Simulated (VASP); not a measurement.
# BaMnGe (P4/nmm) in VASP: single point with PBEsol

Aim: the single point of BaMnGe with PBEsol.

All numbers are computed with VASP 6.6.1; they aren't measurements. Logs are shortened: lines on timing, memory, paths and dates and some standing lists are left out, and cuts for length are marked.

**1. The cell of the first run**

Symmetry: P4/nmm, No. 129, tetragonal system. The conventional cell has a = 4.385 Å, b = 4.385 Å, c = 7.677 Å, α = 90.00°, β = 90.00°, γ = 90.00°. Within 4.4 Å of Ba (site symmetry 4mm) lie 4 Mn at 3.34 Å and 6 Ge at 3.35 to 3.91 Å and 8 Ba at 4.07 to 4.39 Å. Mn (site symmetry -4m2) has 4 Ge at 2.52 Å and 4 Mn at 3.10 Å and 4 Ba at 3.34 Å within 3.4 Å. Within 3.4 Å of Ge (site symmetry 4mm) lie 4 Mn at 2.52 Å and 4 Ba at 3.35 Å.

**2. Single point, PBEsol, collinear spin, ferromagnetic start**

The input, POSCAR:

```
BaMnGe
1.0
    4.3853574999      0.0000000000      0.0000000000
    0.0000000000      4.3853574999      0.0000000000
    0.0000000000      0.0000000000      7.6774380074
Ba Mn Ge
2 2 2
Direct
    0.0000000000      0.5000000000      0.3286695039
    0.5000000000      0.0000000000      0.6713304961
    0.0000000000      0.0000000000      0.0000000000
    0.5000000000      0.5000000000      0.0000000000
    0.0000000000      0.5000000000      0.8380953196
    0.5000000000      0.0000000000      0.1619046804
```

The input, INCAR.step1:

```
SYSTEM = BaMnGe
  PREC = Accurate
  ENCUT = 520
  EDIFF = 1E-7
  ISMEAR = 0
  SIGMA = 0.1
  LREAL = .FALSE.
  LASPH = .TRUE.
  NELM = 150
  ALGO = Fast
  ISIF = 2
  LWAVE = .FALSE.
  LCHARG = .TRUE.
  ISPIN = 2
  MAGMOM = 0 0 3.47 3.47 0 0
  LMAXMIX = 4
  GGA = PS
  NBANDS = 50
  KPAR = 4
```

The input, KPOINTS.step1:

```
Automatic mesh
0
G
  8 8 6
  0 0 0
```

The input, INCAR.step2:

```
SYSTEM = BaMnGe
  PREC = Accurate
  ENCUT = 520
  EDIFF = 1E-7
  ISMEAR = -5
  SIGMA = 0.1
  LREAL = .FALSE.
  LASPH = .TRUE.
  NELM = 150
  ALGO = Fast
  ISIF = 2
  LWAVE = .FALSE.
  LCHARG = .FALSE.
  ISPIN = 2
  MAGMOM = 0 0 3.47 3.47 0 0
  LORBIT = 11
  LMAXMIX = 4
  GGA = PS
  NBANDS = 50
  NEDOS = 1001
  ICHARG = 11
  KPAR = 4
```

The input, KPOINTS.step2:

```
Automatic mesh
0
G
  12 12 9
  0 0 0
```

Potentials or basis: VASP PAW PBE potentials, release 64 (Ba_sv, Mn_pv, Ge_d).

Started as:

```console
> cat potpaw_PBE.64/Ba_sv/POTCAR potpaw_PBE.64/Mn_pv/POTCAR potpaw_PBE.64/Ge_d/POTCAR > POTCAR
> cp INCAR.step1 INCAR
> cp KPOINTS.step1 KPOINTS
> mpirun -np 4 vasp_std > vasp.out
> cp INCAR.step2 INCAR
> cp KPOINTS.step2 KPOINTS
> mpirun -np 4 vasp_std > vasp.out
```

OUTCAR:

```text
SYSTEM = BaMnGe
   PREC = Accurate
   ENCUT = 520
   EDIFF = 1E-7
   ISMEAR = -5
   LREAL = .FALSE.
   LASPH = .TRUE.
   NELM = 150
   ISIF = 2
   ISPIN = 2
   LORBIT = 11
   GGA = PS
   ICHARG = 11

 ion  position               nearest neighbor table
   1  0.000  0.500  0.329-   3 3.34   4 3.34   3 3.34   4 3.34   6 3.35   6 3.35   6 3.35   6 3.35
                             5 3.77   2 4.07   2 4.07   2 4.07   2 4.07
   2  0.500  0.000  0.671-   3 3.34   4 3.34   4 3.34   3 3.34   5 3.35   5 3.35   5 3.35   5 3.35
                             6 3.77   1 4.07   1 4.07   1 4.07   1 4.07
   3  0.000  0.000  0.000-   5 2.52   6 2.52   5 2.52   6 2.52   4 3.10   4 3.10   4 3.10   4 3.10
                             2 3.34   1 3.34   2 3.34   1 3.34
   4  0.500  0.500  0.000-   5 2.52   6 2.52   6 2.52   5 2.52   3 3.10   3 3.10   3 3.10   3 3.10
                             1 3.34   2 3.34   2 3.34   1 3.34
   5  0.000  0.500  0.838-   3 2.52   4 2.52   3 2.52   4 2.52   2 3.35   2 3.35   2 3.35   2 3.35
                             1 3.77
   6  0.500  0.000  0.162-   3 2.52   4 2.52   4 2.52   3 2.52   1 3.35   1 3.35   1 3.35   1 3.35
                             2 3.77

  LATTYP: Found a simple tetragonal cell.
 ALAT       =     4.3853574999
 C/A-ratio  =     1.7506983199

  Lattice vectors:

 A1 = (   4.3853574999,   0.0000000000,   0.0000000000)
 A2 = (   0.0000000000,   4.3853574999,   0.0000000000)
 A3 = (   0.0000000000,   0.0000000000,   7.6774380074)

Analysis of symmetry for initial positions (statically):
=====================================================================
 Subroutine PRICEL returns:
 Original cell was already a primitive cell.

 Routine SETGRP: Setting up the symmetry group for a
 simple tetragonal supercell.

 Subroutine GETGRP returns: Found 16 space group operations
 (whereof  8 operations were pure point group operations)
 out of a pool of 16 trial point group operations.

The static configuration has the point symmetry D_2d.
 The point group associated with its full space group is D_4h.

Analysis of symmetry for dynamics (positions and initial velocities):
=====================================================================
 Subroutine PRICEL returns:
 Original cell was already a primitive cell.

 Routine SETGRP: Setting up the symmetry group for a
 simple tetragonal supercell.

 Subroutine GETGRP returns: Found 16 space group operations
 (whereof  8 operations were pure point group operations)
 out of a pool of 16 trial point group operations.

The dynamic configuration has the point symmetry D_2d.
 The point group associated with its full space group is D_4h.

Analysis of structural, dynamic, and magnetic symmetry:
=====================================================================
 Subroutine PRICEL returns:
 Original cell was already a primitive cell.

 Routine SETGRP: Setting up the symmetry group for a
 simple tetragonal supercell.

 Subroutine GETGRP returns: Found 16 space group operations
 (whereof  8 operations were pure point group operations)
 out of a pool of 16 trial point group operations.

The overall configuration has the point symmetry D_2d.
 The point group associated with its full space group is D_4h.

 Subroutine INISYM returns: Found 16 space group operations
 (whereof  8 operations are pure point group operations),
 and found     1 'primitive' translations

----------------------------------------------------------------------------------------

                                     Primitive cell

  volume of cell :     147.6476

  direct lattice vectors                    reciprocal lattice vectors
     4.385357500  0.000000000  0.000000000     0.228031580  0.000000000  0.000000000
     0.000000000  4.385357500  0.000000000     0.000000000  0.228031580  0.000000000
     0.000000000  0.000000000  7.677438007     0.000000000  0.000000000  0.130251784

  length of vectors
     4.385357500  4.385357500  7.677438007     0.228031580  0.228031580  0.130251784

  position of ions in fractional coordinates (direct lattice)
     0.000000000  0.500000000  0.328669504
     0.500000000  0.000000000  0.671330496
[... 67 lines left out ...]
  0.416667  0.333333  0.000000      8.000000
 [... further k-points ...]
   k-points           NKPTS =    140   k-points in BZ     NKDIM =    140   number of bands    NBANDS=     50
   number of dos      NEDOS =   1001   number of ions     NIONS =      6
   total plane-waves  NPLWV =  77760
   dimension x,y,z NGX =    36 NGY =   36 NGZ =   60
   dimension x,y,z NGXF=    72 NGYF=   72 NGZF=  120
   ions per type =               2   2   2
   NGX,Y,Z   is equivalent  to a cutoff of  13.65, 13.65, 12.99 a.u.
   NGXF,Y,Z  is equivalent  to a cutoff of  27.29, 27.29, 25.98 a.u.
 SYSTEM =  BaMnGe
   PREC   = accura    normal or accurate (medium, high low for compatibility)
   ISTART =      0    job   : 0-new  1-cont  2-samecut
   ICHARG =     11    charge: 1-file 2-atom 10-const
   ISPIN  =      2    spin polarized calculation?
   LNONCOLLINEAR =      F non collinear calculations
   LSORBIT =      F    spin-orbit coupling
   LASPH  =      T    aspherical Exc in radial PAW
   ENCUT  =  520.0 eV  38.22 Ry    6.18 a.u.   8.15  8.15 14.27*2*pi/ulx,y,z
   NELM   =    150;   NELMIN=  2; NELMDL=  0     # of ELM steps
   EDIFF  = 0.1E-06   stopping-criterion for ELM
   LREAL  =      F    real-space projection
   EDIFFG = 0.1E-05   stopping-criterion for IOM
   NSW    =      0    number of steps for IOM
   IBRION =     -1    ionic relax: 0-MD 1-quasi-New 2-CG
   NFREE  =      0    steps in history (QN), initial steepest desc. (CG)
   ISIF   =      2    stress and relaxation
   ISYM   =      2    0-nonsym 1-usesym 2-fastsym
   POTIM  = 0.5000    time-step for ionic-motion
   TEBEG  =    0.0;   TEEND  =   0.0 temperature during run
   PSTRESS=    0.0 pullay stress
   NELECT =      74.0000    total number of electrons
   NUPDOWN=      -1.0000    fix difference up-down
   EMIN   =  10.00;   EMAX   =-10.00  energy-range for DOS
   EFERMI =   0.00;   METHOD = LEGACY
   ISMEAR =    -5;   SIGMA  =   0.10  broadening in eV -4-tet -1-fermi 0-gaus
   EFERMI_NEDOS =   21; number of points for ismear=-14 and -15
   IALGO  =     68    algorithm
   IMIX   =      4    mixing-type and parameters
     AMIX     =   0.40;   BMIX     =  1.00
     AMIX_MAG =   1.60;   BMIX_MAG =  1.00
  volume/ion in A,a.u.               =      24.61       166.06
  Fermi-wavevector in a.u.,A,eV,Ry     =   1.300399  2.457398 23.007963  1.691038
  Thomas-Fermi vector in A             =   2.431600
   LORBIT       =     11    0 simple, 1 ext, 2 COOP (PROOUT), +10 PAW based schemes
   GGA     = PS    functional components
   LHFCALC =     F    Hartree Fock is set to
   AEXX    =    0.0000 exact exchange contribution
   IVDW    =     0    specifies the selected vdW correction
   LEPSILON=     F    determine dielectric tensor
   LRPA    =     F    only Hartree local field effects (RPA)
 spin polarized calculation
 RMM-DIIS sequential band-by-band and
 Fermi weights with tetrahedron method with Bloechl corrections
  energy-cutoff  :      520.00
  volume of cell :      147.65
 maximum number of plane-waves:      4025
 NGX is ok and might be reduce to    36

 number of electron      73.9999992 magnetization       6.7924111

 Free energy of the ion-electron system (eV)
  ---------------------------------------------------
  ext. energy  EPLUGINS =         0.00000000
  ---------------------------------------------------
  free energy    TOTEN  =       -34.79909999 eV

  energy without entropy =      -34.79909999  energy(sigma->0) =      -34.79909999

 E-fermi :   4.8144     XC(G=0): -10.2223

 val. band max:        4.9004029570   @ k =   0.3333   0.0000   0.1111
 cond. band min:       4.7673135207   @ k =   0.0833   0.0000   0.4444
 fundamental gap:     -0.1330894364
 Fermi energy:         4.8144071027

 spin component 1

 k-point     1 :       0.0000    0.0000    0.0000
  band No.  band energies     occupation
      1     -44.7609      1.00000
      2     -44.7539      1.00000
      3     -44.5539      1.00000
      4     -44.5539      1.00000
      5     -44.5195      1.00000
      6     -44.5195      1.00000
[... 1237 lines left out ...]
     48       9.5618      0.00000
     49       9.7425      0.00000

 [... further k-points ...]

 spin component 2

 k-point     1 :       0.0000    0.0000    0.0000
  band No.  band energies     occupation
      1     -41.3051      1.00000
      2     -41.2964      1.00000
      3     -41.2494      1.00000
      4     -41.2494      1.00000
      5     -41.2085      1.00000
      6     -41.2085      1.00000
[... 1237 lines left out ...]
     48       9.7466      0.00000
     49      10.0353      0.00000

 [... further k-points ...]

 [bands above 49 left out]

------------------------ aborting loop because EDIFF is reached ----------------------------------------

  FORCE on cell =-STRESS in cart. coord.  units (eV):
  Direction    XX          YY          ZZ          XY          YZ          ZX
  --------------------------------------------------------------------------------------
  -------------------------------------------------------------------------------------
  Total        0.2116033      0.2116033      0.2391039      0.0000000      0.0000000      0.0000000
  in kB        2.2961837      2.2961837      2.5946035      0.0000000      0.0000000      0.0000000
  external PRESSURE =       2.3956570 kB  Pullay stress =       0.0000000 kB

 VOLUME and BASIS-vectors are now :
 -----------------------------------------------------------------------------
  energy-cutoff  :      520.00
  volume of cell :      147.65
      direct lattice vectors                 reciprocal lattice vectors
     4.385357500  0.000000000  0.000000000     0.228031580  0.000000000  0.000000000
     0.000000000  4.385357500  0.000000000     0.000000000  0.228031580  0.000000000
     0.000000000  0.000000000  7.677438007     0.000000000  0.000000000  0.130251784

 POSITION                                       TOTAL-FORCE (eV/Angst)
 -----------------------------------------------------------------------------------
      0.00000      2.19268      2.52334         0.000000      0.000000      0.099650
      2.19268      0.00000      5.15410         0.000000     -0.000000     -0.099650
      0.00000      0.00000      0.00000         0.000000     -0.000000     -0.000000
      2.19268      2.19268      0.00000        -0.000000     -0.000000     -0.000000
      0.00000      2.19268      6.43442         0.000000      0.000000      0.024531
      2.19268      0.00000      1.24301         0.000000     -0.000000     -0.024531
 -----------------------------------------------------------------------------------
    total drift:                                0.000000      0.000000      0.000000

  FREE ENERGIE OF THE ION-ELECTRON SYSTEM (eV)
  ---------------------------------------------------
  free  energy   TOTEN  =       -34.7990999932 eV

  energy  without entropy=      -34.7990999932  energy(sigma->0) =      -34.79909999

 total charge

# of ion       s       p       d       tot
------------------------------------------
    1        2.035   5.538   0.459   8.032
    2        2.035   5.538   0.459   8.032
    3        0.315   6.245   5.034  11.594
    4        0.315   6.245   5.034  11.594
    5        1.131   1.294  10.010  12.435
    6        1.131   1.294  10.010  12.435
--------------------------------------------------
tot          6.962  26.154  31.005  64.121

 magnetization (x)

# of ion       s       p       d       tot
------------------------------------------
    1       -0.003   0.007   0.036   0.040
    2       -0.003   0.007   0.036   0.040
    3        0.034   0.030   3.172   3.236
    4        0.034   0.030   3.172   3.236
    5       -0.010  -0.114   0.016  -0.108
    6       -0.010  -0.114   0.016  -0.108
--------------------------------------------------
tot          0.044  -0.155   6.448   6.338
```

Wall time 74 min (4 MPI ranks of Intel Xeon 6975P-C (Granite Rapids), shared host); peak memory 1.4 GiB.

Results:

```yaml
Net_moment: 6.79 μB per cell
Site_moments: Ba +0.04; Mn +3.24; Ge -0.11 μB
Valence_electrons_inside_the_program's_atomic_spheres: Ba 8.03; Mn 11.59; Ge 12.44
```

Levels at points of the mesh, in eV from the Fermi level:
Spin up:
```tsv
k point	band 37	band 38	band 39	band 40	band 41	band 42	band 43	band 44
(0.00, 0.00, 0.00)	-1.16	-1.16	-1.00	0.05	0.24	0.81	1.24	2.31
(0.50, 0.00, 0.00)	-1.69	-1.69	-0.62	-0.62	0.56	0.56	2.09	2.09
(0.50, 0.50, 0.00)	-1.50	-1.50	-0.86	-0.86	-0.66	-0.66	1.11	1.11
```
Spin down:
```csv
k point,band 30,band 31,band 32,band 33,band 34,band 35,band 36,band 37,band 38,band 39
"(0.00, 0.00, 0.00)",-1.67,-1.56,-1.56,-0.89,-0.66,0.66,0.79,0.89,0.89,1.10
"(0.50, 0.00, 0.00)",-1.94,-1.43,-1.43,-0.17,-0.17,0.00,0.00,0.40,0.40,0.79
"(0.50, 0.50, 0.00)",-1.42,-1.37,-1.37,-0.39,-0.39,0.17,0.17,0.85,0.85,1.07
```

Caveat: the PAW data sets were made with another functional, which shifts forces and pressure a little; spin-orbit coupling is left out, which moves the levels of the heavy elements.
